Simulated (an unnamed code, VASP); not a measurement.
# CoSn: VASP beside the unnamed code

INCAR

```
SYSTEM = CoSn
PREC = Accurate ; ENCUT = 600
EDIFF = 1E-6 ; ISMEAR = -1
SIGMA = 0.15 ; LREAL = .FALSE.
LASPH = .TRUE. ; NELM = 80
ALGO = Fast ; ISIF = 3
LWAVE = .FALSE. ; LCHARG = .FALSE.
GGA = PE ; IBRION = 2
NSW = 80 ; EDIFFG = -0.001
```

The input KPOINTS:

```
Automatic mesh
0
G
  10 10 8
  0 0 0
```

File POSCAR:

```
CoSn
1.0
    5.2966106571      0.0000000000      0.0000000000
   -2.6483053286      4.5869993830      0.0000000000
    0.0000000000      0.0000000000      4.2302439058
Co Sn
3 3
Direct
    0.0000000000      0.5000000000      0.0000000000
    0.5000000000      0.5000000000      0.0000000000
    0.5000000000      0.0000000000      0.0000000000
    0.6666666667      0.3333333333      0.5000000000
    0.3333333333      0.6666666667      0.5000000000
    0.0000000000      0.0000000000      0.0000000000
```

Input for the unnamed code:

```yaml
crystal:
  lattice:
    - [5.2966106571, 0.0, 0.0]
    - [-2.6483053286, 4.586999383, 0.0]
    - [0.0, 0.0, 4.2302439058]
  atoms:
    - { symbol: Co, position: [0.0, 0.5, 0.0] }
    - { symbol: Co, position: [0.5, 0.5, 0.0] }
    - { symbol: Co, position: [0.5, 0.0, 0.0] }
    - { symbol: Sn, position: [0.6666666667, 0.3333333333, 0.5] }
    - { symbol: Sn, position: [0.3333333333, 0.6666666667, 0.5] }
    - { symbol: Sn, position: [0.0, 0.0, 0.0] }
basis:
  ecutwfc: 420
kpoints:
  mp_grid: { grid: [10, 10, 8] }
hamiltonian:
  xc: pbe
scf:
  occupations: { method: fermi_dirac, width: 0.15 }
output:
  forces: true
  stress: true
  eigenvalues: true
relax:
  adjacent_minimum: "off"
  f_tol: 0.001
  max_steps: 60
  cell: { stress_tol: 0.01 }
```

Alike in both runs: task relaxation of cell and atoms; functional PBE; k mesh 10 × 10 × 8; occupations fermi-dirac, width 0.15 eV; no spin polarisation.

```csv
,VASP,unnamed code
version,VASP 6.6.1,unnamed code
potentials or method,"VASP PAW PBE potentials, release 64 (Co, Sn_d)","scalar-relativistic, plane waves, PAW"
plane-wave cutoff (eV),600,420
valence electrons in the cell,69,93
```

VASP gave:

* gap on the k mesh at the Fermi level, each at its own relaxed structure (eV): none
* relaxed volume (Å³/atom): 17.17
* relaxed length of the cell vector where the two differ most in proportion (Å): 4.255

Question: Which values does the unnamed code return?

Answer: gap on the k mesh at the Fermi level, each at its own relaxed structure (eV): none; relaxed volume (Å³/atom): 17.18; relaxed length of the cell vector where the two differ most in proportion (Å): 4.257.

A gap of «none» marks a metal or a gap that the smearing closes. VASP's potentials hold 69 valence electrons a cell and the unnamed code's 93, so a difference there can come from the potentials and not from the codes.

Run times:

- unnamed code: 27 s of wall time on 8 threads of an AMD EPYC (Zen 3), started by `dft run input.yaml --threads 8 --pin off --max-ram 22528MiB --backend cpu --events-out ev --progress --plain --runs-dir out`.

Each time is that of a single run on a shared host, so it is rough. The unnamed code's time covers its whole relaxation, of 5 steps. The unnamed code was a development build. These times show the scale of the cost.
